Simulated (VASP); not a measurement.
A run of VASP 6.6.1:

File INCAR:

```
PREC = Accurate ; ENCUT = 500
EDIFF = 1E-6 ; ISMEAR = 0
SIGMA = 0.1 ; LREAL = F
LASPH = T ; NELM = 120
ALGO = Normal ; ISIF = 2
LWAVE = F ; LCHARG = F
GGA = PS ; NBANDS = 12
GGA_COMPAT = F
```

File KPOINTS:

```
Automatic mesh
0
Gamma
  20 20 20
```

Contents of POSCAR:

```
V
1.0
   -1.4795875761      1.4795875761      1.4795875761
    1.4795875761     -1.4795875761      1.4795875761
    1.4795875761      1.4795875761     -1.4795875761
V
1
Direct
    0.0000000000      0.0000000000      0.0000000000
```

Potentials or basis: VASP PAW PBE potentials, release 64 (V_sv).

Command:

```sh
$ cat potpaw_PBE.64/V_sv/POTCAR > POTCAR
$ mpirun -np 1 vasp_std > vasp.out
```

Hardware: 1 thread of AMD EPYC 7R43 64-Core Processor (Zen 3) (shared host).

Q: Estimate the wall time of this run.

A: Wall time 28 s on 1 thread of AMD EPYC 7R43 64-Core Processor (Zen 3), with other jobs on the host, peak memory 0.12 GiB. Counts: scf iterations 11, k points 256.
